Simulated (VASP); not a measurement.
Set up this calculation in VASP 6.6.1, as the native input.

```
Task                   : relaxation of cell and atoms
Functional             : PBE
Potentials or basis    : VASP PAW PBE potentials, release 64 (Mg, Se)
Cutoff                 : 600 eV
k mesh                 : 10 × 10 × 4
Occupations            : gaussian, width 0.1 eV
Spin                   : no spin polarisation
Dipole correction      : no
Further INCAR settings : ALGO = Normal; EDIFF = 1e-06; IBRION = 2; EDIFFG = -0.01; NSW = 100; ISIF = 3
```

The structure of Mg2Se lies in POSCAR:

```
Mg2Se
1.0
    3.8287261406      0.0000000000      0.0000000000
    0.0000000000      3.8287261406      0.0000000000
    0.0000000000      0.0000000000     11.2100000902
Mg Se
4 2
Direct
    0.0000000000      0.5000000000      0.3453798158
    0.0000000000      0.5000000000      0.8453798158
    0.5000000000      0.0000000000      0.1546201842
    0.5000000000      0.0000000000      0.6546201842
    0.0000000000      0.0000000000      0.0000000000
    0.5000000000      0.5000000000      0.5000000000
```

The input as run:

INCAR

```
SYSTEM = Mg2Se
  PREC = Accurate
  ENCUT = 600
  EDIFF = 1E-6
  ISMEAR = 0
  SIGMA = 0.1
  LREAL = .False.
  LASPH = .True.
  NELM = 60
  ALGO = Normal
  ISIF = 3
  LWAVE = .False.
  LCHARG = .False.
  GGA = PE
  IBRION = 2
  NSW = 100
  EDIFFG = -0.01
```

KPOINTS

```
regular mesh
0
Gamma
  10 10 4
  0 0 0
```

Potentials or basis: VASP PAW PBE potentials, release 64 (Mg, Se).

Run with:

```sh
$ cat potpaw_PBE.64/Mg/POTCAR potpaw_PBE.64/Se/POTCAR > POTCAR
$ mpirun -np 1 vasp_std > vasp.out
```

It gave:

```
Relaxed volume                        : 27.42 Å³/atom
Relaxed cell                          : a = 3.797 Å, b = 3.797 Å, c = 11.412 Å, α = 90.00°, β = 90.00°, γ = 90.00°
Space group after relaxing (to 0.1 Å) : P4_2/nmc (No. 137)
Energy gained by relaxing             : 1.5 meV/atom
Ionic steps                           : 7
Pressure after relaxing               : 0.0 GPa
Band gap on the k mesh                : zero (bands 10 and 11 overlap by 1.33 eV)
```

Run time: 8.6 min on 1 thread of Intel(R) Xeon(R) Platinum 8488C (Sapphire Rapids) (shared host), peak memory 0.43 GiB.
